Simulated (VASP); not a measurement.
# NiO in VASP: notebook

The runs below take NiO through single point, with PBE.

Everything below comes from runs of VASP 6.6.1. Logs are shortened: lines on timing, memory, paths and dates and some standing lists are left out, and cuts for length are marked.

**The experiment to reproduce.**

“Local correlations, non-local screening, multiplets, and band formation in NiO”, 2012, arxiv:1210.6675 quotes, for a bulk crystal of NiO: band gap 4.3 eV.

The results are compared with them further down.

## 1. The cell of the first run

Symmetry: Fm-3m, No. 225, cubic system. The conventional cell has a = 4.217 Å, b = 4.217 Å, c = 4.217 Å, α = 90.00°, β = 90.00°, γ = 90.00°. Within 2.8 Å of Ni (site symmetry m-3m) lie 6 O at 2.11 Å. O (site symmetry m-3m) has 6 Ni at 2.11 Å within 2.8 Å.

## 2. Single point, PBE, collinear spin, ferromagnetic start

Contents of INCAR:

```
PREC = Accurate
ENCUT = 520
EDIFF = 1E-6
ISMEAR = 0
SIGMA = 0.05
LREAL = False
LASPH = True
NELM = 150
ALGO = Normal
ISIF = 2
LWAVE = False
LCHARG = False
ISPIN = 2
MAGMOM = 2 2 0 0
LORBIT = 11
LMAXMIX = 4
GGA = PE
NBANDS = 28
```

Contents of KPOINTS:

```
regular mesh
0
Gamma
  10 10 6
```

Contents of POSCAR:

```
NiO
1.0
    0.0000000000      2.1084194085     -2.1084194085
    0.0000000000      2.1084194085      2.1084194085
    4.2168388170      0.0000000000      0.0000000000
Ni O
2 2
Direct
    0.0000000000      0.0000000000      0.0000000000
    0.5000000000      0.5000000000      0.5000000000
    0.0000000000      1.0000000000      0.5000000000
    0.5000000000      1.5000000000      1.0000000000
```

Potentials or basis: VASP PAW PBE potentials, release 64 (Ni, O).

Launch:

```console
$ cat potpaw_PBE.64/Ni/POTCAR potpaw_PBE.64/O/POTCAR > POTCAR
$ mpirun -np 1 vasp_std > vasp.out
```

OUTCAR:

```text
PREC = Accurate
   ENCUT = 520
   EDIFF = 1E-6
   ISMEAR = 0
   LREAL = False
   LASPH = True
   NELM = 150
   ISIF = 2
   ISPIN = 2
   LORBIT = 11
   GGA = PE

 ion  position               nearest neighbor table
   1  0.000  0.000  0.000-   3 2.11   4 2.11   3 2.11   4 2.11   4 2.11   4 2.11   2 2.98   2 2.98
                             2 2.98   2 2.98   2 2.98   2 2.98   2 2.98   2 2.98
   2  0.500  0.500  0.500-   3 2.11   4 2.11   4 2.11   3 2.11   3 2.11   3 2.11   1 2.98   1 2.98
                             1 2.98   1 2.98   1 2.98   1 2.98   1 2.98   1 2.98
   3  0.000  0.000  0.500-   1 2.11   2 2.11   1 2.11   2 2.11   2 2.11   2 2.11
   4  0.500  0.500  0.000-   1 2.11   2 2.11   2 2.11   1 2.11   1 2.11   1 2.11

  LATTYP: Found a simple tetragonal cell.
 ALAT       =     2.9817553227
 C/A-ratio  =     1.4142135624

  Lattice vectors:

 A1 = (   0.0000000000,   2.1084194085,  -2.1084194085)
 A2 = (   0.0000000000,   2.1084194085,   2.1084194085)
 A3 = (   4.2168388170,   0.0000000000,   0.0000000000)

Analysis of symmetry for initial positions (statically):
=====================================================================
 Subroutine PRICEL returns following result:

  LATTYP: Found a face centered cubic cell.
 ALAT       =     4.2168388170

  Lattice vectors:

 A1 = (  -2.1084194085,  -2.1084194085,   0.0000000000)
 A2 = (  -2.1084194085,   0.0000000000,  -2.1084194085)
 A3 = (  -0.0000000000,  -2.1084194085,  -2.1084194085)

   2 primitive cells build up your supercell.

 Routine SETGRP: Setting up the symmetry group for a
 simple tetragonal supercell.

 Subroutine GETGRP returns: Found 16 space group operations
 (whereof 16 operations were pure point group operations)
 out of a pool of 16 trial point group operations.

The static configuration has the point symmetry D_4h.

Analysis of symmetry for dynamics (positions and initial velocities):
=====================================================================
 Subroutine PRICEL returns following result:

  LATTYP: Found a face centered cubic cell.
 ALAT       =     4.2168388170

  Lattice vectors:

 A1 = (  -2.1084194085,  -2.1084194085,   0.0000000000)
 A2 = (  -2.1084194085,   0.0000000000,  -2.1084194085)
 A3 = (  -0.0000000000,  -2.1084194085,  -2.1084194085)

   2 primitive cells build up your supercell.

 Routine SETGRP: Setting up the symmetry group for a
 simple tetragonal supercell.

 Subroutine GETGRP returns: Found 16 space group operations
 (whereof 16 operations were pure point group operations)
 out of a pool of 16 trial point group operations.

The dynamic configuration has the point symmetry D_4h.

Analysis of structural, dynamic, and magnetic symmetry:
=====================================================================
 Subroutine PRICEL returns following result:

  LATTYP: Found a face centered cubic cell.
 ALAT       =     4.2168388170

  Lattice vectors:

 A1 = (  -2.1084194085,  -2.1084194085,   0.0000000000)
 A2 = (  -2.1084194085,   0.0000000000,  -2.1084194085)
 A3 = (  -0.0000000000,  -2.1084194085,  -2.1084194085)

   2 primitive cells build up your supercell.

 Routine SETGRP: Setting up the symmetry group for a
 simple tetragonal supercell.

 Subroutine GETGRP returns: Found 16 space group operations
 (whereof 16 operations were pure point group operations)
 out of a pool of 16 trial point group operations.

The overall configuration has the point symmetry D_4h.

 Subroutine INISYM returns: Found 16 space group operations
 (whereof 16 operations are pure point group operations),
 and found     2 'primitive' translations

----------------------------------------------------------------------------------------

                                     Primitive cell

  volume of cell :      18.7457

  direct lattice vectors                    reciprocal lattice vectors
    -2.108419409 -2.108419409  0.000000000    -0.237144468 -0.237144468  0.237144468
    -2.108419409  0.000000000 -2.108419409    -0.237144468  0.237144468 -0.237144468
    -0.000000000 -2.108419409 -2.108419409     0.237144468 -0.237144468 -0.237144468

  length of vectors
     2.981755323  2.981755323  2.981755323     0.410746268  0.410746268  0.410746268

  position of ions in fractional coordinates (direct lattice)
     0.000000000  0.000000000  0.000000000
     0.500000000  0.500000000  0.500000000

  ion indices of the primitive-cell ions
   primitive index   ion index
                 1           1
                 2           3

----------------------------------------------------------------------------------------

 KPOINTS: regular mesh

Automatic generation of k-mesh.
 Grid dimensions read from file:
 generate k-points for:   10   10    6

 Generating k-lattice:

  Cartesian coordinates                     Fractional coordinates (reciprocal lattice)
     0.000000000  0.023714447 -0.023714447     0.100000000  0.000000000  0.000000000
[... 39 lines left out ...]
   LNONCOLLINEAR =      F non collinear calculations
   LSORBIT =      F    spin-orbit coupling
   LASPH  =      T    aspherical Exc in radial PAW
   ENCUT  =  520.0 eV  38.22 Ry    6.18 a.u.   5.54  5.54  7.84*2*pi/ulx,y,z
   NELM   =    150;   NELMIN=  2; NELMDL= -5     # of ELM steps
   EDIFF  = 0.1E-05   stopping-criterion for ELM
   LREAL  =      F    real-space projection
[... 7 lines left out ...]
   TEBEG  =    0.0;   TEEND  =   0.0 temperature during run
   PSTRESS=    0.0 pullay stress
   NELECT =      32.0000    total number of electrons
   NUPDOWN=      -1.0000    fix difference up-down
   EMIN   =  10.00;   EMAX   =-10.00  energy-range for DOS
   EFERMI =   0.00;   METHOD = LEGACY
   ISMEAR =     0;   SIGMA  =   0.05  broadening in eV -4-tet -1-fermi 0-gaus
   EFERMI_NEDOS =   21; number of points for ismear=-14 and -15
   IALGO  =     38    algorithm
   IMIX   =      4    mixing-type and parameters
     AMIX     =   0.40;   BMIX     =  1.00
     AMIX_MAG =   1.60;   BMIX_MAG =  1.00
  volume/ion in A,a.u.               =       9.37        63.25
  Fermi-wavevector in a.u.,A,eV,Ry     =   1.552915  2.934585 32.811082  2.411547
  Thomas-Fermi vector in A             =   2.657222
   LORBIT       =     11    0 simple, 1 ext, 2 COOP (PROOUT), +10 PAW based schemes
   GGA     = PE    functional components
   LHFCALC =     F    Hartree Fock is set to
   AEXX    =    0.0000 exact exchange contribution
   IVDW    =     0    specifies the selected vdW correction
   LEPSILON=     F    determine dielectric tensor
   LRPA    =     F    only Hartree local field effects (RPA)
 spin polarized calculation
 Gauss-broadening in eV      SIGMA  =   0.05
  energy-cutoff  :      520.00
  volume of cell :       37.49
 maximum number of plane-waves:      1032
 NGX is ok and might be reduce to    24

 number of electron      31.9999952 magnetization       3.5832596

 Free energy of the ion-electron system (eV)
  ---------------------------------------------------
  ext. energy  EPLUGINS =         0.00000000
  ---------------------------------------------------
  free energy    TOTEN  =       -22.96251557 eV

  energy without entropy =      -22.96027689  energy(sigma->0) =      -22.96139623

 E-fermi :   7.4581     XC(G=0): -12.5116

 val. band max:        7.4567267909   @ k =   0.1000   0.0000   0.3333
 cond. band min:       7.4643922260   @ k =   0.4000   0.0000   0.1667
 fundamental gap:      0.0076654351
 Fermi energy:         7.4580575704

 spin component 1

 k-point     1 :       0.0000    0.0000    0.0000
  band No.  band energies     occupation
      1     -12.6116      1.00000
      2     -11.2587      1.00000
      3       0.8191      1.00000
      4       3.3509      1.00000
      5       3.3509      1.00000
      6       4.0515      1.00000
[... 733 lines left out ...]
     27      25.2489      0.00000
     28      27.4346      0.00000

 [... further k-points ...]

 spin component 2

 k-point     1 :       0.0000    0.0000    0.0000
  band No.  band energies     occupation
      1     -12.1586      1.00000
      2     -10.7222      1.00000
      3       1.1722      1.00000
      4       3.8195      1.00000
      5       3.8195      1.00000
      6       4.7740      1.00000
[... 733 lines left out ...]
     27      25.5732      0.00000
     28      27.6593      0.00000

 [... further k-points ...]
[... 5 lines left out ...]
  --------------------------------------------------------------------------------------
  -------------------------------------------------------------------------------------
  Total       -0.0789212     -0.0974163     -0.0974163      0.0000000      0.0000000     -0.0000000
  in kB       -3.3726644     -4.1630447     -4.1630447      0.0000000      0.0000000     -0.0000000
  external PRESSURE =      -3.8995846 kB  Pullay stress =       0.0000000 kB

 VOLUME and BASIS-vectors are now :
 -----------------------------------------------------------------------------
  energy-cutoff  :      520.00
  volume of cell :       37.49
      direct lattice vectors                 reciprocal lattice vectors
     0.000000000  2.108419409 -2.108419409     0.000000000  0.237144468 -0.237144468
     0.000000000  2.108419409  2.108419409     0.000000000  0.237144468  0.237144468
     4.216838817  0.000000000  0.000000000     0.237144468  0.000000000  0.000000000

 POSITION                                       TOTAL-FORCE (eV/Angst)
 -----------------------------------------------------------------------------------
      0.00000      0.00000      0.00000        -0.000000      0.000000     -0.000000
      2.10842      2.10842      0.00000        -0.000000     -0.000000     -0.000000
      2.10842      0.00000      0.00000        -0.000000     -0.000000     -0.000000
      0.00000      2.10842      0.00000         0.000000      0.000000      0.000000
 -----------------------------------------------------------------------------------
    total drift:                               -0.000000     -0.000000     -0.000000

  FREE ENERGIE OF THE ION-ELECTRON SYSTEM (eV)
  ---------------------------------------------------
  free  energy   TOTEN  =       -22.9625155657 eV

  energy  without entropy=      -22.9602768858  energy(sigma->0) =      -22.96139623

 total charge

# of ion       s       p       d       tot
------------------------------------------
    1        0.323   0.384   8.225   8.932
    2        0.323   0.384   8.225   8.932
    3        1.556   3.410   0.000   4.967
    4        1.556   3.410   0.000   4.967
--------------------------------------------------
tot          3.760   7.587  16.449  27.796

 magnetization (x)

# of ion       s       p       d       tot
------------------------------------------
    1        0.011   0.015   1.444   1.470
    2        0.011   0.015   1.444   1.470
    3        0.027   0.249   0.000   0.276
    4        0.027   0.249   0.000   0.276
--------------------------------------------------
tot          0.077   0.528   2.889   3.493
```

Wall time 3.3 min (1 thread of Oxide Virtual Turin-like, shared host); peak memory 0.21 GiB.

What came out:

```
Free energy                                           : -22.9625 eV
Pressure                                              : -0.4 GPa
Net moment                                            : 3.58 μB per cell
Site moments                                          : Ni +1.47; O +0.28 μB
Valence electrons inside the program's atomic spheres : Ni 8.93; O 4.97
```

Levels at points of the mesh, in eV from the Fermi level:
Spin up:
| k point | band 15 | band 16 | band 17 | band 18 | band 19 | band 20 | band 21 | band 22 |
| --- | --- | --- | --- | --- | --- | --- | --- | --- |
| (0.00, 0.00, 0.00) | -2.59 | -2.28 | -1.64 | -1.64 | 1.40 | 5.97 | 10.41 | 12.12 |
| (0.50, 0.00, 0.00) | -1.43 | -1.43 | 0.09 | 0.09 | 6.87 | 6.87 | 10.70 | 10.70 |
| (0.50, 0.50, 0.00) | -1.65 | -1.65 | -1.64 | -1.64 | 5.97 | 5.97 | 10.41 | 10.41 |
| (0.00, 0.00, 0.50) | -1.53 | -1.53 | -1.53 | -1.53 | 5.20 | 5.20 | 12.87 | 12.87 |
| (0.50, 0.00, 0.50) | 0.23 | 0.23 | 0.24 | 0.24 | 5.56 | 5.56 | 9.71 | 9.71 |
| (0.50, 0.50, 0.50) | -1.65 | -1.65 | -1.26 | -1.26 | 8.25 | 8.25 | 10.54 | 10.54 |
Spin down:
| k point | band 11 | band 12 | band 13 | band 14 | band 15 | band 16 | band 17 | band 18 |
| --- | --- | --- | --- | --- | --- | --- | --- | --- |
| (0.00, 0.00, 0.00) | -1.76 | -1.76 | -0.73 | -0.73 | -0.52 | -0.51 | -0.11 | 0.37 |
| (0.50, 0.00, 0.00) | -0.80 | -0.80 | -0.60 | -0.60 | 0.30 | 0.30 | 2.15 | 2.15 |
| (0.50, 0.50, 0.00) | -0.74 | -0.74 | -0.73 | -0.73 | -0.11 | -0.11 | 0.38 | 0.38 |
| (0.00, 0.00, 0.50) | -0.69 | -0.69 | -0.69 | -0.69 | -0.31 | -0.31 | 0.54 | 0.54 |
| (0.50, 0.00, 0.50) | -0.91 | -0.91 | -0.55 | -0.55 | 2.19 | 2.19 | 2.20 | 2.20 |
| (0.50, 0.50, 0.50) | -1.03 | -1.03 | -0.74 | -0.74 | 0.26 | 0.26 | 1.00 | 1.00 |

Caveat: semilocal functionals often make such compounds metallic where correlation or magnetic order opens a gap, which also shifts bond lengths.

## 3. Single point, PBE, collinear spin, antiferromagnetic start

Contents of INCAR:

```
SYSTEM = NiO
PREC = Accurate ; ENCUT = 520
EDIFF = 1E-6 ; ISMEAR = 0
SIGMA = 0.05 ; LREAL = .False.
LASPH = .True. ; NELM = 150
ALGO = Fast ; ISIF = 2
LWAVE = .False. ; LCHARG = .False.
ISPIN = 2 ; MAGMOM = 2 -2 0 0
LORBIT = 11 ; LMAXMIX = 4
GGA = PE ; NBANDS = 28
```

Contents of KPOINTS:

```
regular mesh
0
Gamma
  10 10 6
  0 0 0
```

POSCAR is that of step 2.

Potentials or basis: VASP PAW PBE potentials, release 64 (Ni, O).

Launch:

```console
$ cat potpaw_PBE.64/Ni/POTCAR potpaw_PBE.64/O/POTCAR > POTCAR
$ mpirun -np 1 vasp_std > vasp.out
```

Run time: 3.3 min. Hardware: 1 thread of Oxide Virtual Turin-like, shared host; peak memory 0.22 GiB.

Results (log left out):

| Quantity | Value |
| --- | --- |
| Free energy | -22.8881 eV |
| Pressure | -0.4 GPa |
| Band gap on the k mesh | zero (filled and empty bands overlap) |
| Net moment | 0.00 μB per cell |
| Site moments | Ni +1.43, -1.43; O -0.08, +0.08 μB |
| Valence electrons inside the program's atomic spheres | Ni 8.93; O 4.97 |

Stress tensor (GPa, compression positive):
```
-0.16  0.00  0.00
 0.00 -0.57  0.00
 0.00  0.00 -0.57
```

Levels at points of the mesh, in eV from the Fermi level:
Spin up:
| k point | band 12 | band 13 | band 14 | band 15 | band 16 | band 17 | band 18 | band 19 | band 20 | band 21 |
| --- | --- | --- | --- | --- | --- | --- | --- | --- | --- | --- |
| (0.00, 0.00, 0.00) | -2.38 | -2.38 | -2.08 | -1.10 | -1.10 | -0.41 | -0.10 | 1.51 | 6.14 | 10.52 |
| (0.50, 0.00, 0.00) | -1.38 | -1.28 | -0.86 | -0.76 | 0.14 | 0.20 | 2.00 | 6.93 | 7.07 | 10.77 |
| (0.50, 0.50, 0.00) | -2.42 | -1.68 | -1.17 | -1.17 | -0.79 | -0.06 | 0.15 | 5.94 | 6.34 | 10.52 |
| (0.00, 0.00, 0.50) | -1.65 | -1.47 | -1.47 | -0.84 | -0.84 | -0.42 | 0.44 | 5.25 | 5.61 | 12.98 |
| (0.50, 0.00, 0.50) | -1.23 | -0.81 | -0.81 | 0.31 | 0.34 | 2.04 | 2.04 | 5.56 | 5.62 | 9.75 |
| (0.50, 0.50, 0.50) | -1.68 | -1.27 | -1.16 | -1.16 | -0.79 | 0.14 | 0.89 | 8.25 | 8.68 | 10.58 |
Spin down:
```tsv
k point	band 14	band 15	band 16	band 17	band 18	band 19
(0.00, 0.00, 0.00)	-2.08	-1.10	-1.10	-0.41	-0.10	1.51
(0.50, 0.00, 0.00)	-0.86	-0.76	0.14	0.20	2.00	6.93
(0.50, 0.50, 0.00)	-1.17	-1.17	-0.79	-0.06	0.15	5.94
(0.00, 0.00, 0.50)	-1.47	-0.84	-0.84	-0.42	0.44	5.25
(0.50, 0.00, 0.50)	-0.81	0.31	0.34	2.04	2.04	5.56
(0.50, 0.50, 0.50)	-1.16	-1.16	-0.79	0.14	0.89	8.25
```

Caveat: semilocal functionals often make such compounds metallic where correlation or magnetic order opens a gap, which also shifts bond lengths.

## 4. Single point, PBE, collinear spin, antiferromagnetic start

This run uses another cell than the first one, of 9.21 Å³/atom.

Contents of INCAR:

```
SYSTEM = NiO
PREC = Accurate ; ENCUT = 520
EDIFF = 1E-6 ; ISMEAR = 0
SIGMA = 0.05 ; LREAL = .FALSE.
LASPH = .TRUE. ; NELM = 150
ALGO = Normal ; ISIF = 2
LWAVE = .FALSE. ; LCHARG = .FALSE.
ISPIN = 2 ; MAGMOM = 1.52 -1.52 0 0
LORBIT = 11 ; LMAXMIX = 4
GGA = PE ; NBANDS = 28
```

Contents of KPOINTS:

```
Automatic mesh
0
G
  10 10 10
  0 0 0
```

Contents of POSCAR:

```
NiO
1.0
   -2.0823278960     -2.0823278960      4.1830567625
   -4.1830567625     -2.0823278960      2.0823278960
   -2.0823278960     -4.1830567625      2.0823278960
Ni O
2 2
Direct
    0.0000000000      0.0000000000      0.0000000000
    0.5000000000      0.5000000000      0.5000000000
    1.2500000861     -0.7499999139     -0.7499999139
    1.7499999139     -0.2500000861     -0.2500000861
```

Launch:

```console
$ cat potpaw_PBE.64/Ni/POTCAR potpaw_PBE.64/O/POTCAR > POTCAR
$ mpirun -np 1 vasp_std > vasp.out
```

Run time: 12 min. Hardware: 1 thread of Oxide Virtual Turin-like, shared host; peak memory 0.36 GiB.

Results (log left out):

```yaml
Free_energy: -23.4874 eV
Pressure: -0.3 GPa
Band_gap_on_the_k_mesh: 0.93 eV
Net_moment: 0.00 μB per cell
Site_moments: Ni +1.35, -1.35; O +0.00 μB
Valence_electrons_inside_the_program's_atomic_spheres: Ni 8.98; O 4.97
```

Levels at points of the mesh, in eV from the valence-band top:
Spin up:
```csv
k point,band 13,band 14,band 15,band 16,band 17,band 18,band 19,band 20
"(0.00, 0.00, 0.00)",-1.50,-0.58,-0.58,-0.29,2.05,2.05,2.17,6.15
"(0.50, 0.00, 0.00)",-0.50,-0.31,-0.28,-0.12,1.51,1.53,8.03,8.19
"(0.50, 0.50, 0.00)",-0.80,-0.40,-0.25,-0.13,2.10,2.16,6.21,6.83
"(0.50, 0.50, 0.50)",-0.78,-0.63,-0.08,-0.08,1.53,1.53,4.83,4.96
```
Spin down:
| k point | band 14 | band 15 | band 16 | band 17 | band 18 | band 19 |
| --- | --- | --- | --- | --- | --- | --- |
| (0.00, 0.00, 0.00) | -0.58 | -0.58 | -0.29 | 2.05 | 2.05 | 2.17 |
| (0.50, 0.00, 0.00) | -0.31 | -0.28 | -0.12 | 1.51 | 1.53 | 8.03 |
| (0.50, 0.50, 0.00) | -0.40 | -0.25 | -0.13 | 2.10 | 2.16 | 6.21 |
| (0.50, 0.50, 0.50) | -0.63 | -0.08 | -0.08 | 1.53 | 1.53 | 4.83 |

A k mesh can miss the band edges.

## 5. Summary

| spin | cell | k mesh | gap on the mesh (eV) | pressure (GPa) | moment (μB) |
| --- | --- | --- | --- | --- | --- |
| collinear, ferromagnetic start | a = 2.982, b = 2.982, c = 4.217 Å, 4 atoms, atomic positions A | 10 × 10 × 6 | none | -0.4 | 3.58 |
| collinear, antiferromagnetic start | a = 2.982, b = 2.982, c = 4.217 Å, 4 atoms, atomic positions A | 10 × 10 × 6 | none | -0.4 | 0.00 |
| collinear, antiferromagnetic start | a = 5.116 Å, angles 33.8°, 4 atoms, atomic positions B | 10 × 10 × 10 | 0.93 | -0.3 | 0.00 |

Alike in all rows: task single point; level PBE; potentials or basis VASP PAW PBE potentials, release 64 (Ni, O); cutoff (eV) 520; smearing gaussian 0.05 eV.

Caveats: semilocal functionals often make such compounds metallic where correlation or magnetic order opens a gap, which also shifts bond lengths (at least some runs).

Absolute energies hang on the potentials; compare differences alone.

## 6. How close it comes

Step 2. Measured gap of NiO: 4.3 eV (quoted in “Local correlations, non-local screening, multiplets, and band formation in NiO”, 2012, arxiv:1210.6675). This calculation gives 0.00 eV (-4.30 eV). So large a miss can be the level of theory's own, or it may mean another phase, state or a wrong row. The value is that of PBE on a finite k mesh, which can miss the band edges, without temperature or zero-point motion. Semilocal functionals fall short of measured gaps as a rule. The run's magnetic order (collinear spin, ferromagnetic start) needn't be the measured crystal's.

Step 3. A measured gap of NiO is 4.3 eV (quoted in “Local correlations, non-local screening, multiplets, and band formation in NiO”, 2012, arxiv:1210.6675); the calculated 0.00 eV misses it by -4.30 eV. So large a miss can be the level of theory's own, or it may mean another phase, state or a wrong row. The value is that of PBE on a finite k mesh, which can miss the band edges, without temperature or zero-point motion. Semilocal functionals fall short of measured gaps as a rule.
